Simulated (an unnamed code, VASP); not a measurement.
**Sc in VASP and in the unnamed code**

Contents of INCAR:

```
  PREC = Accurate
  ENCUT = 520
  EDIFF = 1E-6
  ISMEAR = 0
  SIGMA = 0.15
  LREAL = False
  LASPH = True
  NELM = 80
  ALGO = Fast
  ISIF = 2
  LWAVE = False
  LCHARG = True
  GGA = PS
  LELF = True
  LVHAR = True
  NBANDS = 12
```

KPOINTS

```
regular mesh
0
Gamma
  18 18 18
```

Contents of POSCAR:

```
Sc
1.0
    0.0000000000      2.2023850000      2.3045575000
    2.2023850000      0.0000000000      2.3045575000
    2.2023850000      2.2023850000      0.0000000000
Sc
1
Direct
    0.0000000000      0.0000000000      0.0000000000
```

Input for the unnamed code:

```yaml
crystal:
  lattice:
    - [0.0, 2.202385, 2.3045575]
    - [2.202385, 0.0, 2.3045575]
    - [2.202385, 2.202385, 0.0]
  atoms:
    - { symbol: Sc, position: [0.0, 0.0, 0.0] }
basis:
  ecutwfc: 420
kpoints:
  mp_grid: { grid: [18, 18, 18] }
hamiltonian:
  xc: pbesol
scf:
  occupations: { method: gaussian, width: 0.15 }
output:
  forces: true
  stress: true
  eigenvalues: true
```

Change from the starting cell: strain -0.030 along x and y, +0.015 along z, atoms carried along.

Alike in both runs: task single point; functional PBEsol; k mesh 18 × 18 × 18; occupations gaussian, width 0.15 eV; no spin polarisation.

|  | VASP | unnamed code |
| --- | --- | --- |
| version | VASP 6.6.1 | unnamed code |
| potentials or method | VASP PAW PBE potentials, release 64 (Sc_sv) | scalar-relativistic, plane waves, PAW |
| plane-wave cutoff (eV) | 520 | 420 |
| valence electrons in the cell | 11 | 11 |

VASP gave:

* gap on the k mesh at the Fermi level (eV): none
* pressure (GPa): 3.1
* traceless stress, the component that is largest in VASP (GPa): -1.01

What did the unnamed code give for the same quantities?

gap on the k mesh at the Fermi level (eV): none; pressure (GPa): 3.2; traceless stress, the component that is largest in VASP (GPa): -1.00.

VASP's potentials were made for PBE, not for PBEsol. A gap of «none» marks a metal or a gap that the smearing closes. The functional is the same, so the differences come from potentials, cutoffs and numerics.

Time and hardware:

- unnamed code: 5.1 s of wall time on 1 thread of an Arm Neoverse V1, started by `dft run input.yaml --threads 1 --pin off --max-ram 2560MiB --backend cpu --events-out ev --progress --plain --runs-dir out`.

Each run was timed once on a shared host, so it is rough. A run may also have computed things that aren't shown. The unnamed code was a development build. These times show the scale of the cost.
